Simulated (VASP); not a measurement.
## EuZn3: single point with PBE+U

EuZn3:

```
CELL_PARAMETERS angstrom
4.38975 0.00000 0.00000
0.00000 4.38975 0.00000
0.00000 0.00000 4.38975
ATOMIC_POSITIONS crystal
Eu 0.00000 0.00000 0.00000
Zn 0.00000 0.50000 0.50000
Zn 0.50000 0.50000 0.00000
Zn 0.50000 0.00000 0.50000
```

| Property | Result |
| --- | --- |
| Program | VASP 6.6.1 |
| Task | single point |
| Functional | PBE |
| Potentials or basis | VASP PAW PBE potentials, release 64 (Eu, Zn) |
| Cutoff | 520 eV |
| k mesh | 6 × 6 × 6 |
| Occupations | gaussian, width 0.05 eV |
| Spin | collinear spin, ferromagnetic start |
| Starting moments | [7.62, 0.07, 0.07, 0.07] μB |
| Hubbard terms | Eu f U = 6.0 eV |

* Pressure: 2.6 GPa
* Net moment: 7.56 μB per cell
* Site moments: Eu +6.77; Zn +0.03 μB
* Valence electrons inside the program's atomic spheres: Eu 14.95; Zn 10.70

Levels at points of the mesh, in eV from the Fermi level:
Spin up:
| k point | band 26 | band 27 | band 28 | band 29 | band 30 | band 31 | band 32 | band 33 | band 34 | band 35 |
| --- | --- | --- | --- | --- | --- | --- | --- | --- | --- | --- |
| (0.00, 0.00, 0.00) | -1.31 | -1.31 | -1.31 | -1.27 | 0.59 | 0.59 | 0.59 | 3.72 | 3.72 | 3.72 |
| (0.50, 0.00, 0.00) | -1.27 | -1.21 | -1.21 | -0.09 | -0.08 | -0.08 | 1.40 | 3.62 | 3.63 | 3.69 |
| (0.50, 0.50, 0.00) | -1.29 | -1.22 | -1.21 | -1.21 | -1.20 | 0.93 | 0.93 | 3.29 | 3.94 | 4.33 |
| (0.50, 0.50, 0.50) | -1.32 | -1.24 | -1.24 | -1.24 | -0.95 | -0.39 | -0.39 | -0.39 | 4.32 | 4.93 |
Spin down:
| k point | band 21 | band 22 | band 23 | band 24 | band 25 | band 26 |
| --- | --- | --- | --- | --- | --- | --- |
| (0.00, 0.00, 0.00) | -0.94 | -0.94 | 0.68 | 0.68 | 0.68 | 4.66 |
| (0.50, 0.00, 0.00) | -5.05 | 0.34 | 0.34 | 0.61 | 0.81 | 3.77 |
| (0.50, 0.50, 0.00) | -3.04 | -3.04 | -1.94 | 1.52 | 1.52 | 3.49 |
| (0.50, 0.50, 0.50) | -2.93 | -2.93 | -1.92 | 0.11 | 0.11 | 0.11 |

Eigenvalues of the final occupation matrices:
| site | spin | trace | eigenvalues |
| --- | --- | --- | --- |
| site 1 f | 1 | 6.76 | 0.96 0.96 0.96 0.97 0.97 0.97 0.97 |
| site 1 f | 2 | 0.01 | 0.00 0.00 0.00 0.00 0.00 0.00 0.00 |

Wall time 3.1 min on 1 thread of Intel(R) Xeon(R) 6975P-C (Granite Rapids), with other jobs on the host, peak memory 0.31 GiB.

Caveat: spin-orbit coupling is left out, which moves the levels of the heavy elements. The state reached can hang on the start; a lower one may exist.
